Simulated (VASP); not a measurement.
# Au (P6_3/mmc) in VASP: a series of runs, part 2 of 2

VASP 6.6.1.

**4. Single point, PBE (zz strain of -1 %)**

File INCAR:

```
  PREC = Accurate
  ENCUT = 500
  EDIFF = 1E-6
  ISMEAR = -1
  SIGMA = 0.03
  LREAL = False
  LASPH = True
  NELM = 120
  ALGO = Normal
  ISIF = 2
  LWAVE = False
  LCHARG = False
  GGA = PE
  NBANDS = 18
  GGA_COMPAT = False
```

File KPOINTS:

```
Automatic mesh
0
Gamma
  14 14 8
```

File POSCAR:

```
Au
1.0
    2.8999984104      0.0000000000      0.0000000000
   -1.4499992052      2.5114722944      0.0000000000
    0.0000000000      0.0000000000      4.8312000000
Au
2
Direct
    0.3333333333      0.6666666667      0.7500000000
    0.6666666667      0.3333333333      0.2500000000
```

Potentials or basis: VASP PAW PBE potentials, release 64 (Au).

Launch:

```sh
cat potpaw_PBE.64/Au/POTCAR > POTCAR
mpirun -np 1 vasp_std > vasp.out
```

OUTCAR:

```text
PREC = Accurate
   ENCUT = 500
   EDIFF = 1E-6
   ISMEAR = -1
   LREAL = False
   LASPH = True
   NELM = 120
   ISIF = 2
   GGA = PE

 ion  position               nearest neighbor table
   1  0.333  0.667  0.750-   2 2.94   2 2.94   2 2.94   2 2.94   2 2.94   2 2.94
   2  0.667  0.333  0.250-   1 2.94   1 2.94   1 2.94   1 2.94   1 2.94   1 2.94

  LATTYP: Found a hexagonal cell.
 ALAT       =     2.8999984104
 C/A-ratio  =     1.6659319476

  Lattice vectors:

 A1 = (   2.8999984104,   0.0000000000,   0.0000000000)
 A2 = (  -1.4499992052,   2.5114722944,   0.0000000000)
 A3 = (   0.0000000000,   0.0000000000,   4.8312000000)

Analysis of symmetry for initial positions (statically):
=====================================================================
 Subroutine PRICEL returns:
 Original cell was already a primitive cell.

 Routine SETGRP: Setting up the symmetry group for a
 hexagonal supercell.

 Subroutine GETGRP returns: Found 24 space group operations
 (whereof 12 operations were pure point group operations)
[... 156 lines left out ...]
 number of electron      22.0000004 magnetization

 Free energy of the ion-electron system (eV)
  ---------------------------------------------------
  ext. energy  EPLUGINS =         0.00000000
  ---------------------------------------------------
  free energy    TOTEN  =        -6.41238660 eV

  energy without entropy =       -6.40903528  energy(sigma->0) =       -6.41071094

 E-fermi :   8.9221     XC(G=0): -12.5257

 val. band max:        8.8953207110   @ k =   0.3571   0.1429   0.2500
 cond. band min:       8.9296899761   @ k =   0.4286   0.0714   0.1250
 fundamental gap:      0.0343692651
 Fermi energy:         8.9220813422

 k-point     1 :       0.0000    0.0000    0.0000
  band No.  band energies     occupation
      1      -0.5721      2.00000
      2       1.8633      2.00000
      3       4.3017      2.00000
      4       4.5319      2.00000
      5       4.5319      2.00000
      6       4.8358      2.00000
[... 481 lines left out ...]
      5       4.3378      2.00000
      6       4.4727      2.00000
[... 10 lines left out ...]
     17      19.8625      0.00000
     18      20.0975      0.00000

 [... further k-points ...]
[... 5 lines left out ...]
  --------------------------------------------------------------------------------------
  -------------------------------------------------------------------------------------
  Total        0.7278073      0.7278073      0.6640589      0.0000000     -0.0000000      0.0000000
  in kB       33.1394896     33.1394896     30.2368114      0.0000000     -0.0000000      0.0000000
  external PRESSURE =      32.1719302 kB  Pullay stress =       0.0000000 kB

 VOLUME and BASIS-vectors are now :
 -----------------------------------------------------------------------------
  energy-cutoff  :      500.00
  volume of cell :       35.19
      direct lattice vectors                 reciprocal lattice vectors
     2.899998410  0.000000000  0.000000000     0.344827775  0.199086409  0.000000000
    -1.449999205  2.511472294  0.000000000     0.000000000  0.398172818  0.000000000
     0.000000000  0.000000000  4.831200000     0.000000000  0.000000000  0.206987912

 POSITION                                       TOTAL-FORCE (eV/Angst)
 -----------------------------------------------------------------------------------
     -0.00000      1.67431      3.62340        -0.000000      0.000000      0.000000
      1.45000      0.83716      1.20780         0.000000     -0.000000      0.000000
 -----------------------------------------------------------------------------------
    total drift:                               -0.000000      0.000000     -0.000000

  FREE ENERGIE OF THE ION-ELECTRON SYSTEM (eV)
  ---------------------------------------------------
  free  energy   TOTEN  =        -6.4123865974 eV

  energy  without entropy=       -6.4090352830  energy(sigma->0) =       -6.41071094
```

OSZICAR:

```text
N       E                     dE             d eps       ncg     rms          rms(c)
DAV:   1     0.119904757958E+03    0.11990E+03   -0.11370E+04  4328   0.114E+03
DAV:   2    -0.490498749427E+01   -0.12481E+03   -0.11934E+03  4582   0.256E+02
DAV:   3    -0.693593472658E+01   -0.20309E+01   -0.20196E+01  5086   0.327E+01
DAV:   4    -0.694467264899E+01   -0.87379E-02   -0.87370E-02  4820   0.226E+00
DAV:   5    -0.694475149271E+01   -0.78844E-04   -0.78843E-04  4802   0.228E-01    0.120E+01
DAV:   6    -0.644844308916E+01    0.49631E+00   -0.94355E-01  4430   0.891E+00    0.779E+00
DAV:   7    -0.641642166919E+01    0.32021E-01   -0.94617E-02  4742   0.280E+00    0.336E+00
DAV:   8    -0.641240965666E+01    0.40120E-02   -0.84551E-03  4514   0.747E-01    0.362E-01
DAV:   9    -0.641237291421E+01    0.36742E-04   -0.53848E-05  4832   0.647E-02    0.328E-02
DAV:  10    -0.641238684273E+01   -0.13929E-04   -0.67346E-06  4814   0.252E-02    0.655E-03
DAV:  11    -0.641238659740E+01    0.24533E-06   -0.19010E-07  2430   0.341E-03
   1 F= -.64123866E+01 E0= -.64107109E+01  d E =-.335131E-02
```

Wall time 38 s (1 thread of Intel Xeon 8259CL, shared host); peak memory 0.2 GiB.

What came out:

| Property | Result |
| --- | --- |
| Free energy | -6.4124 eV |
| Pressure | 3.2 GPa |
| Band gap on the k mesh | zero (bands 11 and 12 overlap by 6.39 eV) |

Levels at points of the mesh, in eV from the Fermi level:
| k point | band 8 | band 9 | band 10 | band 11 | band 12 | band 13 | band 14 | band 15 |
| --- | --- | --- | --- | --- | --- | --- | --- | --- |
| (0.00, 0.00, 0.00) | -3.48 | -3.48 | -2.15 | -2.15 | -0.92 | 2.65 | 14.58 | 15.85 |
| (0.50, 0.00, 0.00) | -1.90 | -1.87 | -1.69 | 0.37 | 1.49 | 5.75 | 7.21 | 7.25 |
| (0.00, 0.00, 0.50) | -4.44 | -2.58 | -2.58 | -2.58 | -2.58 | 10.62 | 10.62 | 14.86 |
| (0.50, 0.00, 0.50) | -2.35 | -1.76 | -1.76 | 0.54 | 0.54 | 3.81 | 3.81 | 13.23 |

Caveat: the cell differs from its parent crystal (zz strain of -1 %); the cell stands under pressure; spin-orbit coupling is left out, which moves the levels of the heavy elements.

**5. Single point, PBE (zz strain of +1 %)**

File INCAR:

```
SYSTEM = Au
  PREC = Accurate
  ENCUT = 500
  EDIFF = 1E-6
  ISMEAR = -1
  SIGMA = 0.03
  LREAL = .False.
  LASPH = .True.
  NELM = 120
  ALGO = Normal
  ISIF = 2
  LWAVE = .False.
  LCHARG = .False.
  GGA = PE
  NBANDS = 18
  GGA_COMPAT = .False.
```

File KPOINTS:

```
regular mesh
0
Gamma
  14 14 8
  0 0 0
```

POSCAR, as its differences from that of step 4:

```diff
@@ -4,3 +4,3 @@
    -1.4499992052      2.5114722944      0.0000000000
-    0.0000000000      0.0000000000      4.8312000000
+    0.0000000000      0.0000000000      4.9288000000
 Au
```

Potentials or basis: VASP PAW PBE potentials, release 64 (Au).

Launch:

```sh
cat potpaw_PBE.64/Au/POTCAR > POTCAR
mpirun -np 1 vasp_std > vasp.out
```

OUTCAR:

```text
SYSTEM = Au
   PREC = Accurate
   ENCUT = 500
   EDIFF = 1E-6
   ISMEAR = -1
   LREAL = .False.
   LASPH = .True.
   NELM = 120
   ISIF = 2
   GGA = PE

 ion  position               nearest neighbor table
   1  0.333  0.667  0.750-   2 2.98   2 2.98   2 2.98   2 2.98   2 2.98   2 2.98
   2  0.667  0.333  0.250-   1 2.98   1 2.98   1 2.98   1 2.98   1 2.98   1 2.98

  LATTYP: Found a hexagonal cell.
 ALAT       =     2.8999984104
 C/A-ratio  =     1.6995871385

  Lattice vectors:

 A1 = (   2.8999984104,   0.0000000000,   0.0000000000)
 A2 = (  -1.4499992052,   2.5114722944,   0.0000000000)
 A3 = (   0.0000000000,   0.0000000000,   4.9288000000)

Analysis of symmetry for initial positions (statically):
=====================================================================
 Subroutine PRICEL returns:
 Original cell was already a primitive cell.

 Routine SETGRP: Setting up the symmetry group for a
 hexagonal supercell.

 Subroutine GETGRP returns: Found 24 space group operations
[... 154 lines left out ...]
 NGX is ok and might be reduce to    24

 number of electron      22.0000001 magnetization

 Free energy of the ion-electron system (eV)
  ---------------------------------------------------
  ext. energy  EPLUGINS =         0.00000000
  ---------------------------------------------------
  free energy    TOTEN  =        -6.41915230 eV

  energy without entropy =       -6.41545721  energy(sigma->0) =       -6.41730476

 E-fermi :   8.6344     XC(G=0): -12.4054

 val. band max:        8.6202597716   @ k =   0.2143   0.0714   0.2500
 cond. band min:       8.6413825720   @ k =   0.4286   0.0714   0.2500
 fundamental gap:      0.0211228004
 Fermi energy:         8.6343811785

 k-point     1 :       0.0000    0.0000    0.0000
  band No.  band energies     occupation
      1      -0.6885      2.00000
      2       1.6538      2.00000
      3       3.9867      2.00000
      4       4.2993      2.00000
      5       4.2993      2.00000
      6       4.5693      2.00000
[... 481 lines left out ...]
      5       4.1395      2.00000
      6       4.2527      2.00000
[... 10 lines left out ...]
     17      19.3714      0.00000
     18      19.5827      0.00000

 [... further k-points ...]
[... 5 lines left out ...]
  --------------------------------------------------------------------------------------
  -------------------------------------------------------------------------------------
  Total        0.1448126      0.1448126      0.0234963      0.0000000      0.0000000      0.0000000
  in kB        6.4632298      6.4632298      1.0486778      0.0000000      0.0000000      0.0000000
  external PRESSURE =       4.6583792 kB  Pullay stress =       0.0000000 kB

 VOLUME and BASIS-vectors are now :
 -----------------------------------------------------------------------------
  energy-cutoff  :      500.00
  volume of cell :       35.90
      direct lattice vectors                 reciprocal lattice vectors
     2.899998410  0.000000000  0.000000000     0.344827775  0.199086409  0.000000000
    -1.449999205  2.511472294  0.000000000     0.000000000  0.398172818  0.000000000
     0.000000000  0.000000000  4.928800000     0.000000000  0.000000000  0.202889141

 POSITION                                       TOTAL-FORCE (eV/Angst)
 -----------------------------------------------------------------------------------
     -0.00000      1.67431      3.69660        -0.000000     -0.000000      0.000000
      1.45000      0.83716      1.23220         0.000000      0.000000      0.000000
 -----------------------------------------------------------------------------------
    total drift:                               -0.000000      0.000000     -0.000000

  FREE ENERGIE OF THE ION-ELECTRON SYSTEM (eV)
  ---------------------------------------------------
  free  energy   TOTEN  =        -6.4191523020 eV

  energy  without entropy=       -6.4154572108  energy(sigma->0) =       -6.41730476
```

OSZICAR:

```text
N       E                     dE             d eps       ncg     rms          rms(c)
DAV:   1     0.118979329871E+03    0.11898E+03   -0.11444E+04  4336   0.115E+03
DAV:   2    -0.495646995807E+01   -0.12394E+03   -0.11852E+03  4546   0.253E+02
DAV:   3    -0.694019257894E+01   -0.19837E+01   -0.19718E+01  5030   0.322E+01
DAV:   4    -0.694945009118E+01   -0.92575E-02   -0.92561E-02  4820   0.230E+00
DAV:   5    -0.694953396391E+01   -0.83873E-04   -0.83873E-04  4812   0.236E-01    0.113E+01
DAV:   6    -0.645164230103E+01    0.49789E+00   -0.97337E-01  4448   0.900E+00    0.744E+00
DAV:   7    -0.642269685198E+01    0.28945E-01   -0.80798E-02  4768   0.257E+00    0.337E+00
DAV:   8    -0.641915513034E+01    0.35417E-02   -0.57503E-03  4556   0.594E-01    0.305E-01
DAV:   9    -0.641913797594E+01    0.17154E-04   -0.24412E-05  4852   0.405E-02    0.215E-02
DAV:  10    -0.641915272217E+01   -0.14746E-04   -0.69048E-06  4816   0.251E-02    0.698E-03
DAV:  11    -0.641915230197E+01    0.42020E-06   -0.10135E-07  2422   0.238E-03
   1 F= -.64191523E+01 E0= -.64173048E+01  d E =-.369509E-02
```

Run time: 35 s. Hardware: 1 thread of Intel Xeon 8259CL, shared host; peak memory 0.2 GiB.

What came out:

```
Free energy            : -6.4192 eV
Pressure               : 0.5 GPa
Band gap on the k mesh : zero (bands 11 and 12 overlap by 6.33 eV)
```

Caveat: the cell differs from its parent crystal (zz strain of +1 %); spin-orbit coupling is left out, which moves the levels of the heavy elements.

**6. The runs side by side**

```csv
cell,gap on the mesh (eV),pressure (GPa)
"a = 2.900, b = 2.900, c = 4.734 Å, angles 90.0, 90.0, 120.0°, 2 atoms",none,6.6
"a = 2.900, b = 2.900, c = 4.782 Å, angles 90.0, 90.0, 120.0°, 2 atoms",none,4.8
"a = 2.900, b = 2.900, c = 4.831 Å, angles 90.0, 90.0, 120.0°, 2 atoms",none,3.2
"a = 2.900, b = 2.900, c = 4.929 Å, angles 90.0, 90.0, 120.0°, 2 atoms",none,0.5
```

Alike in all rows: task single point; level PBE; potentials or basis VASP PAW PBE potentials, release 64 (Au); no spin polarisation; k mesh 14 × 14 × 8; cutoff (eV) 500; smearing fermi-dirac 0.03 eV.

Caveats: spin-orbit coupling is left out, which moves the levels of the heavy elements; the cell stands under pressure (at least some runs).

Total energies depend on the potentials used, so only differences within one code and one set of settings carry meaning.

The gap in the log of VASP goes by the Fermi energy; the results here count the filled bands.